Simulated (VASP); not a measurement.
# Ti16Si32B (a cell with a defect) in VASP: further runs

Runs on Ti16Si32B (a cell with a defect). Level: PBE. Tasks: single point.

All numbers are computed with VASP 6.6.1; they aren't measurements. Logs are shortened: lines on timing, memory, paths and dates and some standing lists are left out, and cuts for length are marked.

**1. The cell of the first run**

The cell holds a defect, 49 atoms: a = 9.568 Å, b = 9.568 Å, c = 9.814 Å, α = 104.25°, β = 104.25°, γ = 119.67°.

**2. Single point, PBE**

Contents of INCAR:

```
SYSTEM = Ti16Si32B
PREC = Accurate
ENCUT = 520
EDIFF = 1E-6
ISMEAR = 1
SIGMA = 0.1
LREAL = Auto
LASPH = .TRUE.
NELM = 80
ALGO = Normal
ISIF = 2
LWAVE = .FALSE.
LCHARG = .FALSE.
GGA = PE
NBANDS = 192
LUSENCCL = .FALSE.
```

Contents of KPOINTS:

```
Automatic mesh
0
G
  2 2 2
  0 0 0
```

Contents of POSCAR:

```
Ti16Si32B
1.0
    4.8081252100      8.2721766700      0.0000000000
    4.8081252100     -8.2721766700      0.0000000000
   -4.8081252100      0.0000000000     -8.5559772500
Ti Si B
16 32 1
Direct
    0.2514415885      0.2512641262     -0.0015627671
    0.3769693238      0.1236935436      0.2486307452
    0.2475457504      0.2527911655      0.4974039640
    0.3733743560      0.1304677934      0.7519762865
    0.2520446461      0.7513365694      0.0034925292
    0.3877504261      0.6161356595      0.2316252068
    0.2309883428      0.7749439641      0.5159679451
    0.3751211183      0.6281916321      0.7456339368
    0.7564552952      0.2562256501      0.0042616990
    0.8786083216      0.1317408106      0.2488059444
    0.7463210389      0.2475587222      0.5000906238
    0.8684360218      0.1243018906      0.7455299159
    0.7514914011      0.7529086823     -0.0032181011
    0.8793923723      0.6287236447      0.2526530795
    0.7490908670      0.7520117428      0.4980382574
    0.8712631626      0.6269025691      0.7514948687
    0.4225369159      0.0874740768      0.0022715114
    0.0824012169      0.4175906248     -0.0022232411
    0.0492978956      0.4700722744      0.2595959450
    0.2018093161      0.2808313228      0.2413276637
    0.4183855324      0.0886219032      0.5035008713
    0.0768108943      0.4167509260      0.5030025062
    0.0398741470      0.4603750791      0.7511713522
    0.2021444671      0.2936056423      0.7468492275
    0.4196112961      0.5815965937     -0.0122008272
    0.0840266290      0.9197620437      0.0000275831
    0.0449665932      0.9591091825      0.2477805794
    0.2035688252      0.8019902803      0.2499140586
    0.4363748859      0.5594993114      0.5013648207
    0.0714825736      0.9296724169      0.5006135331
    0.0389981091      0.9586003255      0.7493110153
    0.2032630783      0.7968340567      0.7617645313
    0.9161499877      0.0841312489     -0.0037387897
    0.5868409889      0.4223927361      0.0016281016
    0.5483400955      0.4527958354      0.2495053385
    0.7083538247      0.2927262170      0.2511120515
    0.9136578043      0.0848168265      0.4971861046
    0.5853341943      0.4126964405      0.4973298638
    0.5414144646      0.4581690230      0.7493362608
    0.7059944147      0.2961270804      0.7519121209
    0.9188151713      0.5827600904     -0.0002699867
    0.5833742608      0.9198699754     -0.0008827747
    0.5451423975      0.9566465440      0.2480582800
    0.7155488924      0.7973537217      0.2482090517
    0.9096131621      0.5803718864      0.5002204745
    0.5711877172      0.9131573236      0.4949192683
    0.5391614874      0.9632706596      0.7536178290
    0.7056521742      0.8001517275      0.7492393695
    0.3227792085      0.6611139796      0.4090250474
```

Potentials or basis: VASP PAW PBE potentials, release 64 (Ti_sv, Si, B).

Command:

```bash
$ cat potpaw_PBE.64/Ti_sv/POTCAR potpaw_PBE.64/Si/POTCAR potpaw_PBE.64/B/POTCAR > POTCAR
$ mpirun -np 1 vasp_std > vasp.out
```

OUTCAR:

```text
SYSTEM = Ti16Si32B
   PREC = Accurate
   ENCUT = 520
   EDIFF = 1E-6
   ISMEAR = 1
   LREAL = Auto
   LASPH = .TRUE.
   NELM = 80
   ISIF = 2
   GGA = PE

 ion  position               nearest neighbor table
   1  0.251  0.251  0.998-  20 2.52  31 2.55  24 2.57  35 2.58  26 2.76  17 2.77  18 2.77  34 2.78
                            33 2.78  25 2.79
   2  0.377  0.124  0.249-  38 2.53  17 2.53  26 2.55  21 2.57  28 2.68  35 2.73  36 2.75  20 2.75
                            27 2.76  43 2.77
   3  0.248  0.253  0.497-  20 2.55  27 2.56  29 2.56  24 2.56  39 2.57  30 2.70  22 2.77  21 2.77
                            37 2.78  38 2.81
   4  0.373  0.130  0.752-  34 2.55  21 2.55  17 2.56  30 2.60  39 2.74  47 2.75  40 2.77  24 2.77
                            31 2.77  32 2.82
   5  0.252  0.751  0.003-  32 2.49  43 2.53  28 2.55  23 2.56  18 2.75  41 2.76  42 2.77  26 2.78
                            25 2.79  17 2.80
   6  0.388  0.616  0.232-  49 2.01  25 2.45  18 2.54  46 2.65  44 2.66  35 2.69  43 2.77  29 2.80
                            20 2.84  19 2.94
   7  0.231  0.775  0.516-  49 1.97  32 2.46  47 2.58  30 2.60  45 2.63  28 2.65  19 2.66  21 2.68
                            46 2.93  22 2.94
   8  0.375  0.628  0.746-  25 2.50  22 2.54  42 2.57  29 2.61  48 2.73  47 2.75  39 2.78  24 2.79
                            23 2.81  32 2.82
   9  0.756  0.256  0.004-  36 2.55  47 2.56  40 2.56  19 2.58  41 2.73  18 2.74  33 2.75  17 2.77
[... 19 lines left out ...]
  19  0.049  0.470  0.260-  49 2.10  22 2.54   9 2.58  18 2.62   7 2.66  14 2.72  10 2.77  36 2.80
                            28 2.80  20 2.83   6 2.94
  20  0.202  0.281  0.241-  33 2.50   1 2.52   3 2.55  29 2.56  27 2.70  10 2.72   2 2.75  19 2.83
                             6 2.84  35 2.85  26 3.10
  21  0.418  0.089  0.504-  40 2.52  28 2.55   4 2.55   2 2.57   7 2.68  46 2.72  38 2.72  11 2.74
                             3 2.77  30 2.88
  22  0.077  0.417  0.503-  23 2.51  10 2.54  19 2.54   8 2.54  37 2.74  11 2.74  45 2.74   3 2.77
                             7 2.94  29 3.01
  23  0.040  0.460  0.751-  22 2.51  18 2.52   5 2.56  11 2.56  24 2.72  32 2.76  12 2.77  16 2.77
                            40 2.78   8 2.81
  24  0.202  0.294  0.747-  25 2.49  37 2.53   3 2.56   1 2.57  23 2.72   4 2.77  12 2.77   8 2.79
                            31 2.80  39 2.81  30 3.10
  25  0.420  0.582  0.988-   6 2.45  24 2.49   8 2.50  44 2.62  34 2.70  13 2.72  42 2.77   1 2.79
                             5 2.79  18 2.85  39 3.09
  26  0.084  0.920  0.000-  27 2.52  31 2.54  16 2.55   2 2.55  33 2.75  13 2.75   1 2.76   5 2.78
                            41 2.80  17 2.81  32 3.07  20 3.10  28 3.14
  27  0.045  0.959  0.248-  26 2.52  30 2.53   3 2.56  13 2.56  28 2.61  20 2.70  44 2.74   2 2.76
                            14 2.77  10 2.80
  28  0.204  0.802  0.250-  41 2.52  21 2.55   5 2.55  27 2.61   7 2.65   2 2.68  14 2.71  19 2.80
                            43 2.85  26 3.14
  29  0.436  0.559  0.501-  49 1.99  38 2.45  48 2.48   3 2.56  20 2.56   8 2.61  15 2.64   6 2.80
                            39 2.97  46 2.99  22 3.01  35 3.07
  30  0.071  0.930  0.501-  31 2.50  27 2.53  14 2.59  37 2.59   7 2.60   4 2.60  15 2.67   3 2.70
                            21 2.88  45 2.90  44 3.06  24 3.10
  31  0.039  0.959  0.749-  30 2.50  26 2.54  15 2.55   1 2.55  32 2.70  16 2.77   4 2.77  48 2.77
                            12 2.78  24 2.80
  32  0.203  0.797  0.762-   7 2.46   5 2.49  17 2.50  45 2.62  31 2.70  16 2.72  23 2.76   4 2.82
                             8 2.82  47 2.83  26 3.07
  33  0.916  0.084  0.996-  20 2.50  48 2.50  12 2.55  10 2.55   9 2.75  26 2.75  13 2.76  18 2.77
                             1 2.78  42 2.78
  34  0.587  0.422  0.002-  35 2.52  39 2.54   4 2.55  14 2.56  25 2.70  41 2.77  13 2.77   1 2.78
                             9 2.78  17 2.79
  35  0.548  0.453  0.250-  34 2.52  38 2.52  15 2.58   1 2.58  36 2.65   6 2.69   2 2.73  14 2.74
                            20 2.85  44 2.87  29 3.07  45 3.11  17 3.13
  36  0.708  0.293  0.251-  17 2.52  45 2.53   9 2.55  11 2.56  35 2.65  10 2.74   2 2.75  43 2.78
                            14 2.79  19 2.80  38 3.15
  37  0.914  0.085  0.497-  44 2.53  24 2.53  12 2.55  10 2.56  30 2.59  11 2.73  22 2.74  15 2.77
                             3 2.78  46 2.84  43 3.15
  38  0.585  0.413  0.497-  29 2.45  35 2.52   2 2.53  16 2.55  39 2.58  45 2.68  11 2.70  21 2.72
                             3 2.81  15 2.82  36 3.15
  39  0.541  0.458  0.749-  34 2.54  13 2.55   3 2.57  38 2.58  40 2.70  16 2.73   4 2.74   8 2.78
                            24 2.81  48 2.84  29 2.97  25 3.09
  40  0.706  0.296  0.752-  41 2.52  21 2.52  11 2.56   9 2.56  39 2.70  16 2.75   4 2.77  12 2.77
                            47 2.77  23 2.78
  41  0.919  0.583  1.000-  40 2.52  28 2.52  16 2.54  14 2.57  18 2.72   9 2.73   5 2.76  34 2.77
                            13 2.79  26 2.80
  42  0.583  0.920  0.999-  47 2.51  43 2.52  10 2.56   8 2.57  17 2.72  25 2.77  13 2.77   5 2.77
                             9 2.78  33 2.78
  43  0.545  0.957  0.248-  42 2.52   5 2.53  46 2.53  11 2.56  44 2.73   6 2.77  10 2.77   2 2.77
                            36 2.78  28 2.85  37 3.15
  44  0.716  0.797  0.248-  37 2.53  13 2.54  15 2.56  25 2.62   6 2.66  43 2.73  27 2.74  14 2.75
                            10 2.78  35 2.87  30 3.06
  45  0.910  0.580  0.500-  36 2.53  16 2.55  14 2.56  32 2.62   7 2.63  38 2.68  22 2.74  15 2.75
                            11 2.77  30 2.90  35 3.11
[... 196 lines left out ...]
  0.000000  0.000000  0.000000      1.000000
  0.500000  0.000000  0.000000      1.000000
  0.000000  0.500000  0.500000      1.000000
  0.000000  0.500000  0.000000      1.000000
  0.500000  0.000000  0.500000      1.000000
  0.500000  0.500000  0.000000      1.000000
  0.000000  0.000000  0.500000      1.000000
  0.500000  0.500000  0.500000      1.000000
   k-points           NKPTS =      8   k-points in BZ     NKDIM =      8   number of bands    NBANDS=    192
   number of dos      NEDOS =    301   number of ions     NIONS =     49
   total plane-waves  NPLWV = 414720
   dimension x,y,z NGX =    72 NGY =   72 NGZ =   80
   dimension x,y,z NGXF=   144 NGYF=  144 NGZF=  160
   ions per type =              16  32   1
   NGX,Y,Z   is equivalent  to a cutoff of  12.51, 12.51, 13.55 a.u.
   NGXF,Y,Z  is equivalent  to a cutoff of  25.02, 25.02, 27.10 a.u.
 SYSTEM =  Ti16Si32B
   PREC   = accura    normal or accurate (medium, high low for compatibility)
   ISTART =      0    job   : 0-new  1-cont  2-samecut
   ICHARG =      2    charge: 1-file 2-atom 10-const
   ISPIN  =      1    spin polarized calculation?
   LNONCOLLINEAR =      F non collinear calculations
   LSORBIT =      F    spin-orbit coupling
   LASPH  =      T    aspherical Exc in radial PAW
   ENCUT  =  520.0 eV  38.22 Ry    6.18 a.u.  17.79 17.79 18.25*2*pi/ulx,y,z
   NELM   =     80;   NELMIN=  2; NELMDL= -5     # of ELM steps
   EDIFF  = 0.1E-05   stopping-criterion for ELM
   LREAL  =      T    real-space projection
   EDIFFG = 0.1E-04   stopping-criterion for IOM
   NSW    =      0    number of steps for IOM
   IBRION =     -1    ionic relax: 0-MD 1-quasi-New 2-CG
   NFREE  =      0    steps in history (QN), initial steepest desc. (CG)
   ISIF   =      2    stress and relaxation
   ISYM   =      2    0-nonsym 1-usesym 2-fastsym
   POTIM  = 0.5000    time-step for ionic-motion
   TEBEG  =    0.0;   TEEND  =   0.0 temperature during run
   PSTRESS=    0.0 pullay stress
   NELECT =     323.0000    total number of electrons
   NUPDOWN=      -1.0000    fix difference up-down
   EMIN   =  10.00;   EMAX   =-10.00  energy-range for DOS
   EFERMI =   0.00;   METHOD = LEGACY
   ISMEAR =     1;   SIGMA  =   0.10  broadening in eV -4-tet -1-fermi 0-gaus
   EFERMI_NEDOS =   21; number of points for ismear=-14 and -15
   IALGO  =     38    algorithm
   IMIX   =      4    mixing-type and parameters
     AMIX     =   0.40;   BMIX     =  1.00
     AMIX_MAG =   1.60;   BMIX_MAG =  1.00
  volume/ion in A,a.u.               =      13.89        93.73
  Fermi-wavevector in a.u.,A,eV,Ry     =   1.276960  2.413104 22.186023  1.630627
  Thomas-Fermi vector in A             =   2.409587
   LORBIT       =      0    0 simple, 1 ext, 2 COOP (PROOUT), +10 PAW based schemes
   GGA     = PE    functional components
   LHFCALC =     F    Hartree Fock is set to
   AEXX    =    0.0000 exact exchange contribution
   IVDW    =     0    specifies the selected vdW correction
   LEPSILON=     F    determine dielectric tensor
   LRPA    =     F    only Hartree local field effects (RPA)
 non-spin polarized calculation
 Methfessel and Paxton  Order N= 1 SIGMA  =   0.10
  energy-cutoff  :      520.00
  volume of cell :      680.61
 maximum number of plane-waves:     18342
 NGX is ok and might be reduce to    72

 number of electron     323.0000005 magnetization

 Free energy of the ion-electron system (eV)
  ---------------------------------------------------
  ext. energy  EPLUGINS =         0.00000000
  ---------------------------------------------------
  free energy    TOTEN  =      -329.44466995 eV

  energy without entropy =     -329.43643906  energy(sigma->0) =     -329.44192632

 E-fermi :  10.2741     XC(G=0): -11.7177

 val. band max:       10.2736946826   @ k =   0.0000   0.0000   0.0000
 cond. band min:      10.2832821894   @ k =   0.5000   0.5000   0.0000
 fundamental gap:      0.0095875068
 Fermi energy:        10.2741436200

 k-point     1 :       0.0000    0.0000    0.0000
  band No.  band energies     occupation
      1     -46.1835      2.00000
      2     -46.1561      2.00000
      3     -46.1470      2.00000
      4     -46.1447      2.00000
      5     -46.1417      2.00000
      6     -46.1385      2.00000
[... 1397 lines left out ...]
    172      11.2666     -0.00000
    173      11.3262     -0.00000
 [bands above 173 left out]

------------------------ aborting loop because EDIFF is reached ----------------------------------------

  FORCE on cell =-STRESS in cart. coord.  units (eV):
  Direction    XX          YY          ZZ          XY          YZ          ZX
  --------------------------------------------------------------------------------------
  -------------------------------------------------------------------------------------
  Total        5.7788221     18.8092789      5.7381558      2.7134904      4.8406525      4.9675718
  in kB       13.6036272     44.2779537     13.5078966      6.3876878     11.3951305     11.6939047
  external PRESSURE =      23.7964925 kB  Pullay stress =       0.0000000 kB

 VOLUME and BASIS-vectors are now :
 -----------------------------------------------------------------------------
  energy-cutoff  :      520.00
  volume of cell :      680.61
      direct lattice vectors                 reciprocal lattice vectors
     4.808125210  8.272176670  0.000000000     0.103990636  0.060443583 -0.058438678
     4.808125210 -8.272176670  0.000000000     0.103990636 -0.060443583 -0.058438678
    -4.808125210  0.000000000 -8.555977250     0.000000000  0.000000000 -0.116877356

 POSITION                                       TOTAL-FORCE (eV/Angst)
 -----------------------------------------------------------------------------------
     -2.38354      0.00147     -8.54261        -0.005965     -0.006895      0.006095
      1.21180      2.09514     -2.12728        -0.000290     -0.000698     -0.003108
      0.01410     -0.04339     -4.25578        -0.020755     -0.004607     -0.009238
     -1.19306      2.00937     -6.43389         0.011882      0.015818      0.007276
      4.80759     -4.13023     -0.02988         0.000571      0.002722      0.004091
      3.71313     -1.88924     -1.98178         0.038276      0.026175      0.046307
[... 41 lines left out ...]
      3.63766     -0.78172     -6.41048         0.002078     -0.013871      0.004065
      2.76404     -2.79877     -3.49961         0.006354     -0.019398      0.004094
 -----------------------------------------------------------------------------------
    total drift:                                0.003832     -0.000794     -0.023687

  FREE ENERGIE OF THE ION-ELECTRON SYSTEM (eV)
  ---------------------------------------------------
  free  energy   TOTEN  =      -329.4446699502 eV

  energy  without entropy=     -329.4364390564  energy(sigma->0) =     -329.44192632
```

It took 5.2 min on 1 × NVIDIA H100 80GB with 1 thread of AMD EPYC 7R13 (Zen 3), shared host; peak memory 2 GiB.

What came out:

- Free energy: -329.4447 eV
- Pressure: 2.4 GPa
- Largest force: 0.067 eV/Å
- Band gap on the k mesh: zero (an odd number of electrons rules out a gap without spin polarisation)

Forces in eV/Å, atoms in the order of the input:
```
Ti  -0.006 -0.007  0.006
Ti   0.000 -0.001 -0.003
Ti  -0.021 -0.005 -0.009
Ti   0.012  0.016  0.007
Ti   0.001  0.003  0.004
Ti   0.038  0.026  0.046
Ti  -0.050 -0.006 -0.044
Ti  -0.009 -0.005  0.007
Ti  -0.016  0.001 -0.008
Ti  -0.013  0.008 -0.013
Ti   0.010 -0.008  0.002
Ti  -0.001 -0.006 -0.011
Ti  -0.004  0.002 -0.003
Ti  -0.005  0.014 -0.001
Ti  -0.006 -0.009  0.001
Ti   0.003  0.007  0.002
Si   0.002  0.001  0.002
Si   0.001  0.013  0.005
Si   0.038  0.010  0.014
Si  -0.003 -0.006  0.008
Si  -0.004 -0.002 -0.005
Si   0.017 -0.023 -0.006
Si  -0.004  0.006  0.003
Si  -0.001 -0.002  0.005
Si   0.003 -0.006 -0.005
Si   0.002  0.005  0.000
Si  -0.004 -0.010  0.003
Si  -0.004  0.029 -0.005
Si   0.028 -0.029 -0.029
Si   0.002  0.000 -0.006
Si  -0.003 -0.004  0.003
Si   0.007  0.006  0.000
Si   0.005 -0.002 -0.001
Si  -0.004  0.001 -0.001
Si   0.008 -0.001  0.003
Si   0.003  0.011 -0.006
Si   0.006  0.002  0.000
Si  -0.011 -0.004  0.007
Si  -0.004 -0.003 -0.001
Si  -0.002  0.010 -0.003
Si   0.003 -0.008  0.007
Si  -0.004 -0.003  0.003
Si   0.007  0.005  0.005
Si  -0.006 -0.011  0.001
Si  -0.002  0.014  0.003
Si  -0.015 -0.006  0.000
Si  -0.002  0.006  0.003
Si   0.002 -0.014  0.004
B    0.006 -0.019  0.004
```

Stress tensor (GPa, compression positive):
```
1.36 0.64 1.17
0.64 4.43 1.14
1.17 1.14 1.35
```

Caveat: the k points lie up to 0.42 Å⁻¹ apart, too coarse for converged energies and pressures of a metal; an odd number of electrons without spin polarisation forces a metal; a magnetic or distorted state may lie lower.

(Continued in part 2 of 2.)

The gap in the log of VASP goes by the Fermi energy; the results here count the filled bands.